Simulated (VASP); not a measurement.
# Ta10As10H (a cell with a defect) in VASP: single point with PBEsol

Aim: the single point of Ta10As10H (a cell with a defect) with PBEsol.

Everything below comes from runs of VASP 6.6.1. Logs are shortened: lines on timing, memory, paths and dates and some standing lists are left out, and cuts for length are marked.

## Step 1: The cell of the first run

The cell holds a defect, 21 atoms: a = 7.667 Å, b = 7.667 Å, c = 7.933 Å, α = 118.90°, β = 118.90°, γ = 90.00°.

## Step 2: Single point, PBEsol (with an interstitial atom, then relaxed in part)

The input, INCAR:

```
ALGO = Fast
EDIFF = 1E-6
ENCUT = 520
GGA = PS
ISIF = 2
ISMEAR = 0
KPAR = 4
LASPH = T
LCHARG = F
LREAL = Auto
LWAVE = F
NBANDS = 96
NELM = 80
PREC = Accurate
SIGMA = 0.1
```

The input, KPOINTS:

```
k-points
0
Gamma
  5 5 5
```

The input, POSCAR:

```
Ta10As10H
1.0
    3.4287004766      6.8574009532      0.0000000000
    6.8574009532     -3.4287004766      0.0000000000
   -5.1430507149     -1.7143502383     -5.7911322123
Ta As H
10 10 1
Direct
    0.1956103985      0.9030398289      1.0017103879
    0.3951212518      0.3007111200      0.9996895014
    0.5935433224      0.7020200077      0.9990741951
    0.7950449082      0.1014097231      0.9990642904
    0.9941703765      0.5034064027      0.9997557609
    0.2442092553      0.2518436200      0.4993751483
    0.4448985061      0.6522598380      0.5002177017
    0.6447729122      0.0519023626      0.4993847320
    0.8443851252      0.4513612001      0.4995556055
    0.0446562907      0.8526117967      0.4995270821
    0.0135665295      0.1246253148      0.8378990935
    0.2138272096      0.5176832744      0.8378317481
    0.4164060088      0.9224923305      0.8377931266
    0.6123323364      0.3197357682      0.8350941185
    0.8109161590      0.7196745758      0.8378871116
    0.6584328091      0.6691523238      0.3318375516
    0.8624324605      0.0698430725      0.3352889103
    0.0629336239      0.4671155064      0.3319197081
    0.2634750170      0.8701304805      0.3371505758
    0.4632246917      0.2713249891      0.3370733358
    1.0286180360      0.7373765499      0.6694533434
```

Potentials or basis: VASP PAW PBE potentials, release 64 (Ta_pv, As, H).

The run is started by

```console
$ cat potpaw_PBE.64/Ta_pv/POTCAR potpaw_PBE.64/As/POTCAR potpaw_PBE.64/H/POTCAR > POTCAR
$ mpirun -np 4 vasp_std > vasp.out
```

OUTCAR:

```text
EDIFF = 1E-6
   ENCUT = 520
   GGA = PS
   ISIF = 2
   ISMEAR = 0
   LASPH = T
   LREAL = Auto
   NELM = 80
   PREC = Accurate

 ion  position               nearest neighbor table
   1  0.196  0.903  0.002-  21 1.92  20 2.59  19 2.59  13 2.63  15 2.63  12 2.63  11 2.63   6 3.35
                             8 3.35   9 3.38  10 3.38   5 3.42   2 3.42   4 3.42   3 3.42
   2  0.395  0.301  1.000-  16 2.58  12 2.59  13 2.59  20 2.59  11 2.59  14 2.60  10 3.36   9 3.36
                             6 3.37   7 3.37   1 3.42   4 3.43   3 3.44   5 3.44
   3  0.594  0.702  0.999-  16 2.58  15 2.58  17 2.59  13 2.60  12 2.60  14 2.61   7 3.36   8 3.36
                             6 3.36  10 3.37   1 3.42   5 3.43   4 3.43   2 3.44
   4  0.795  0.101  0.999-  18 2.58  13 2.58  17 2.59  15 2.60  11 2.60  14 2.61   7 3.36   6 3.36
                             8 3.36   9 3.37   1 3.42   2 3.43   3 3.43   5 3.44
   5  0.994  0.503  1.000-  18 2.58  11 2.59  15 2.59  19 2.59  12 2.59  14 2.60   9 3.36  10 3.36
                             8 3.37   7 3.37   1 3.42   3 3.43   4 3.44   2 3.44
   6  0.244  0.252  0.499-  14 2.59  12 2.59  18 2.60  17 2.60  20 2.60  19 2.61   1 3.35   4 3.36
                             3 3.36   2 3.37  10 3.42   9 3.43   7 3.43   8 3.43
   7  0.445  0.652  0.500-  15 2.59  13 2.59  20 2.60  19 2.60  16 2.60  18 2.60   3 3.36   4 3.36
                             5 3.37   2 3.37   9 3.43   6 3.43   8 3.43  10 3.43
   8  0.645  0.052  0.499-  14 2.59  11 2.59  16 2.60  17 2.60  19 2.60  20 2.61   1 3.35   3 3.36
                             4 3.36   5 3.37   9 3.42  10 3.43   7 3.43   6 3.43
   9  0.844  0.451  0.500-  21 1.98  20 2.60  17 2.60  12 2.61  15 2.61  18 2.63  16 2.63   5 3.36
                             2 3.36   4 3.37   1 3.38   8 3.42   6 3.43   7 3.43  10 3.44
  10  0.045  0.853  0.500-  21 1.98  19 2.60  17 2.60  11 2.61  13 2.61  16 2.63  18 2.63   2 3.36
                             5 3.36   3 3.37   1 3.38   6 3.42   8 3.43   7 3.43   9 3.44
  11  0.014  0.125  0.838-   5 2.59   2 2.59   8 2.59   4 2.60  10 2.61   1 2.63
  12  0.214  0.518  0.838-   2 2.59   5 2.59   6 2.59   3 2.60   9 2.61   1 2.63
  13  0.416  0.922  0.838-   4 2.58   2 2.59   7 2.59   3 2.60  10 2.61   1 2.63
  14  0.612  0.320  0.835-   6 2.59   8 2.59   2 2.60   5 2.60   4 2.61   3 2.61
  15  0.811  0.720  0.838-   3 2.58   5 2.59   7 2.59   4 2.60   9 2.61   1 2.63
  16  0.658  0.669  0.332-   3 2.58   2 2.58   8 2.60   7 2.60  10 2.63   9 2.63
  17  0.862  0.070  0.335-   4 2.59   3 2.59  10 2.60   9 2.60   8 2.60   6 2.60
  18  0.063  0.467  0.332-   4 2.58   5 2.58   6 2.60   7 2.60   9 2.63  10 2.63
  19  0.263  0.870  0.337-   5 2.59   1 2.59  10 2.60   7 2.60   8 2.60   6 2.61
  20  0.463  0.271  0.337-   2 2.59   1 2.59   9 2.60   7 2.60   6 2.60   8 2.61
  21  0.029  0.737  0.669-   1 1.92   9 1.98  10 1.98

  LATTYP: Found a body centered tetragonal cell.
 ALAT       =     7.6668073402
 C/A-ratio  =     1.5107024229

  Lattice vectors:

 A1 = (  -1.7143502383,   5.1430507149,   5.7911322123)
 A2 = (   1.7143502383,  -5.1430507149,   5.7911322123)
 A3 = (   5.1430507149,   1.7143502383,  -5.7911322123)

Analysis of symmetry for initial positions (statically):
=====================================================================
 Subroutine PRICEL returns:
 Original cell was already a primitive cell.

 Routine SETGRP: Setting up the symmetry group for a
 body centered tetragonal supercell.

 Subroutine GETGRP returns: Found  1 space group operations
 (whereof  1 operations were pure point group operations)
 out of a pool of 16 trial point group operations.

The static configuration has the point symmetry C_1 .

Analysis of symmetry for dynamics (positions and initial velocities):
=====================================================================
 Subroutine PRICEL returns:
 Original cell was already a primitive cell.

 Routine SETGRP: Setting up the symmetry group for a
 body centered tetragonal supercell.

 Subroutine GETGRP returns: Found  1 space group operations
 (whereof  1 operations were pure point group operations)
 out of a pool of 16 trial point group operations.

The dynamic configuration has the point symmetry C_1 .

 Subroutine INISYM returns: Found  1 space group operations
 (whereof  1 operations are pure point group operations),
 and found     1 'primitive' translations

----------------------------------------------------------------------------------------

                                     Primitive cell

  volume of cell :     340.4024

  direct lattice vectors                    reciprocal lattice vectors
     3.428700477  6.857400953  0.000000000     0.058331138  0.116662276 -0.086338903
     6.857400953 -3.428700477  0.000000000     0.116662276 -0.058331138 -0.086338903
    -5.143050715 -1.714350238 -5.791132212     0.000000000  0.000000000 -0.172677805

  length of vectors
[... 61 lines left out ...]
     0.023332455 -0.011666228 -0.017267781     0.000000000  0.200000000 -0.000000000
     0.000000000  0.000000000 -0.034535561     0.000000000  0.000000000  0.200000000

  Length of vectors
     0.031283871  0.031283871  0.034535561

  Shift w.r.t. Gamma in fractional coordinates (k-lattice)
     0.000000000  0.000000000  0.000000000

 Subroutine IBZKPT returns following result:
 ===========================================

 Found     63 irreducible k-points:

 Following reciprocal coordinates:
            Coordinates               Weight
  0.000000  0.000000  0.000000      1.000000
  0.200000  0.000000  0.000000      2.000000
  0.000000 -0.200000  0.200000      2.000000
 -0.200000  0.000000  0.200000      2.000000
  0.000000  0.200000  0.000000      2.000000
  0.400000  0.000000 -0.000000      2.000000
[... 16 lines left out ...]
  0.200000  0.400000 -0.400000      2.000000
  0.400000 -0.200000 -0.200000      2.000000
 [... further k-points ...]
   k-points           NKPTS =     63   k-points in BZ     NKDIM =     63   number of bands    NBANDS=     96
   number of dos      NEDOS =    301   number of ions     NIONS =     21
   total plane-waves  NPLWV = 216000
   dimension x,y,z NGX =    60 NGY =   60 NGZ =   60
   dimension x,y,z NGXF=   120 NGYF=  120 NGZF=  120
   ions per type =              10  10   1
   NGX,Y,Z   is equivalent  to a cutoff of  13.01, 13.01, 12.57 a.u.
   NGXF,Y,Z  is equivalent  to a cutoff of  26.02, 26.02, 25.15 a.u.
 SYSTEM =  unknown system
   PREC   = accura    normal or accurate (medium, high low for compatibility)
   ISTART =      0    job   : 0-new  1-cont  2-samecut
   ICHARG =      2    charge: 1-file 2-atom 10-const
   ISPIN  =      1    spin polarized calculation?
   LNONCOLLINEAR =      F non collinear calculations
   LSORBIT =      F    spin-orbit coupling
   LASPH  =      T    aspherical Exc in radial PAW
   ENCUT  =  520.0 eV  38.22 Ry    6.18 a.u.  14.26 14.26 14.75*2*pi/ulx,y,z
   NELM   =     80;   NELMIN=  2; NELMDL= -5     # of ELM steps
   EDIFF  = 0.1E-05   stopping-criterion for ELM
   LREAL  =      T    real-space projection
   EDIFFG = 0.1E-04   stopping-criterion for IOM
   NSW    =      0    number of steps for IOM
[... 5 lines left out ...]
   TEBEG  =    0.0;   TEEND  =   0.0 temperature during run
   PSTRESS=    0.0 pullay stress
   NELECT =     161.0000    total number of electrons
   NUPDOWN=      -1.0000    fix difference up-down
   EMIN   =  10.00;   EMAX   =-10.00  energy-range for DOS
   EFERMI =   0.00;   METHOD = LEGACY
   ISMEAR =     0;   SIGMA  =   0.10  broadening in eV -4-tet -1-fermi 0-gaus
   EFERMI_NEDOS =   21; number of points for ismear=-14 and -15
   IALGO  =     68    algorithm
   IMIX   =      4    mixing-type and parameters
     AMIX     =   0.40;   BMIX     =  1.00
     AMIX_MAG =   1.60;   BMIX_MAG =  1.00
  volume/ion in A,a.u.               =      16.21       109.39
  Fermi-wavevector in a.u.,A,eV,Ry     =   1.275516  2.410376 22.135879  1.626941
  Thomas-Fermi vector in A             =   2.408224
   LORBIT       =      0    0 simple, 1 ext, 2 COOP (PROOUT), +10 PAW based schemes
   GGA     = PS    functional components
   LHFCALC =     F    Hartree Fock is set to
   AEXX    =    0.0000 exact exchange contribution
   IVDW    =     0    specifies the selected vdW correction
   LEPSILON=     F    determine dielectric tensor
   LRPA    =     F    only Hartree local field effects (RPA)
 non-spin polarized calculation
 RMM-DIIS sequential band-by-band and
 Gauss-broadening in eV      SIGMA  =   0.10
  energy-cutoff  :      520.00
  volume of cell :      340.40
 maximum number of plane-waves:      9182
 NGX is ok and might be reduce to    60

 number of electron     161.0000000 magnetization

 Free energy of the ion-electron system (eV)
  ---------------------------------------------------
  ext. energy  EPLUGINS =         0.00000000
  ---------------------------------------------------
  free energy    TOTEN  =      -191.99892217 eV

  energy without entropy =     -191.95395127  energy(sigma->0) =     -191.97643672

 E-fermi :   7.3183     XC(G=0): -12.1499

 val. band max:        7.3171734234   @ k =  -0.4000   0.0000  -0.4000
 cond. band min:       7.3248999520   @ k =  -0.4000  -0.4000  -0.4000
 fundamental gap:      0.0077265286
 Fermi energy:         7.3182786910

 k-point     1 :       0.0000    0.0000    0.0000
  band No.  band energies     occupation
      1     -27.9314      2.00000
      2     -27.9040      2.00000
      3     -27.9004      2.00000
      4     -27.8835      2.00000
      5     -27.8418      2.00000
      6     -27.8139      2.00000
[... 2269 lines left out ...]
     91       9.2398      0.00000
     92       9.3384      0.00000

 [... further k-points ...]

 [bands above 92 left out]

------------------------ aborting loop because EDIFF is reached ----------------------------------------

  FORCE on cell =-STRESS in cart. coord.  units (eV):
  Direction    XX          YY          ZZ          XY          YZ          ZX
  --------------------------------------------------------------------------------------
  -------------------------------------------------------------------------------------
  Total        4.4079542      3.3090705      3.5208273     -0.0188964      0.0192190      0.0047196
  in kB       20.7469890     15.5748555     16.5715346     -0.0889399      0.0904582      0.0222137
  external PRESSURE =      17.6311264 kB  Pullay stress =       0.0000000 kB

 VOLUME and BASIS-vectors are now :
 -----------------------------------------------------------------------------
  energy-cutoff  :      520.00
  volume of cell :      340.40
      direct lattice vectors                 reciprocal lattice vectors
     3.428700477  6.857400953  0.000000000     0.058331138  0.116662276 -0.086338903
     6.857400953 -3.428700477  0.000000000     0.116662276 -0.058331138 -0.086338903
    -5.143050715 -1.714350238 -5.791132212     0.000000000  0.000000000 -0.172677805

 POSITION                                       TOTAL-FORCE (eV/Angst)
 -----------------------------------------------------------------------------------
      6.85440     -1.75781     -0.00991        -0.001102     -0.003104     -0.001059
     -1.72460     -0.03536     -5.78933        -0.002961     -0.001903      0.002872
      1.71083     -0.04961     -5.78577        -0.000097     -0.002199      0.001825
     -1.71686      3.39149     -5.78571         0.000872     -0.001251      0.001338
      1.71898      3.37746     -5.78972        -0.001470     -0.002700      0.002652
     -0.00400     -0.04496     -2.89195        -0.000729     -0.003709      0.004724
[... 13 lines left out ...]
      1.71526      1.66836     -1.95204         0.003349      0.000379     -0.005276
      1.71158     -3.47968     -3.87689        -0.000931      0.006429      0.002743
 -----------------------------------------------------------------------------------
    total drift:                                0.014644      0.042621      0.011745

  FREE ENERGIE OF THE ION-ELECTRON SYSTEM (eV)
  ---------------------------------------------------
  free  energy   TOTEN  =      -191.9989221729 eV

  energy  without entropy=     -191.9539512735  energy(sigma->0) =     -191.97643672
```

It took 47 min on 4 MPI ranks of Oxide Virtual Turin-like, shared host; peak memory 1.4 GiB.

Results:

| Quantity | Value |
| --- | --- |
| Free energy | -191.9989 eV |
| Pressure | 1.8 GPa |
| Largest force | 0.009 eV/Å |
| Band gap on the k mesh | zero (an odd number of electrons rules out a gap without spin polarisation) |

Forces on the atoms (eV/Å):
```
Ta  -0.001 -0.003 -0.001
Ta  -0.003 -0.002  0.003
Ta   0.000 -0.002  0.002
Ta   0.001 -0.001  0.001
Ta  -0.001 -0.003  0.003
Ta  -0.001 -0.004  0.005
Ta   0.000 -0.003  0.002
Ta  -0.001 -0.002  0.004
Ta   0.001 -0.001  0.005
Ta  -0.005 -0.001  0.002
As  -0.002 -0.001  0.002
As   0.003  0.001 -0.002
As  -0.003  0.002  0.000
As   0.004  0.002 -0.005
As  -0.003  0.001 -0.005
As   0.006 -0.002 -0.007
As   0.004  0.002 -0.001
As  -0.001  0.004 -0.005
As   0.000  0.007  0.000
As   0.003  0.000 -0.005
H   -0.001  0.006  0.003
```

Caveat: the cell differs from its parent crystal (with an interstitial atom, then relaxed in part); the PAW data sets were made with another functional, which shifts forces and pressure a little; spin-orbit coupling is left out, which moves the levels of the heavy elements; an odd number of electrons without spin polarisation forces a metal; a magnetic or distorted state may lie lower.
